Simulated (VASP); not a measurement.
Set up this calculation in VASP 6.6.1, as the native input.

```yaml
Task: single point
Functional: PBE
Dispersion: D3(BJ)
Potentials_or_basis: VASP PAW PBE potentials, release 64 (In_d, As, Ga_d)
Cutoff: 400 eV
k_mesh: 6 × 6 × 1
Occupations: gaussian, width 0.05 eV
Spin: collinear spin
Starting_moments: "[0.0, 0.0, 1.0] μB"
Dipole_correction: yes
Further_INCAR_settings: ALGO = Normal; EDIFF = 1e-06; NBANDS = 26; NELMDL = -8
```

The structure of InGaAs lies in POSCAR:

```
InGaAs
1.0
    4.3353547912      0.0000000000      0.0000000000
   -2.1676773956      3.7545273836      0.0000000000
    0.0000000000      0.0000000000     17.6695326066
In As Ga
1 1 1
Direct
    0.3333333333      0.6666666667      0.2642702957
    0.6666666667      0.3333333333      0.2263783706
    0.6666666667      0.3333333333      0.3542556980
```

The input as run:

INCAR

```
SYSTEM = InGaAs
  ALGO = Normal
  DIPOL = 0.5 0.5 0.282
  EDIFF = 1E-6
  ENCUT = 400
  GGA = PE
  GGA_COMPAT = .False.
  IDIPOL = 3
  ISIF = 2
  ISMEAR = 0
  ISPIN = 2
  IVDW = 12
  LASPH = .True.
  LCHARG = .True.
  LDIPOL = .True.
  LELF = .True.
  LORBIT = 11
  LREAL = .False.
  LVACPOTAV = .True.
  LVHAR = .True.
  LWAVE = .False.
  MAGMOM = 0 0 1
  NBANDS = 26
  NELM = 200
  NELMDL = -8
  PREC = Accurate
  SIGMA = 0.05
```

KPOINTS

```
k-points
0
Gamma
  6 6 1
  0 0 0
```

Potentials or basis: VASP PAW PBE potentials, release 64 (In_d, As, Ga_d).

The run is started by

```console
$ cat potpaw_PBE.64/In_d/POTCAR potpaw_PBE.64/As/POTCAR potpaw_PBE.64/Ga_d/POTCAR > POTCAR
$ mpirun -np 1 vasp_std > vasp.out
```

It gave:

- Largest force: 4.922 eV/Å
- Net moment: 0.00 μB per cell
- Valence electrons inside the program's atomic spheres: In 11.45; As 2.88; Ga 11.62
- Dispersion energy per atom: -0.167 eV

It took 5.2 min on 1 thread of Intel Xeon 8259CL, with other jobs on the host, peak memory 0.4 GiB.
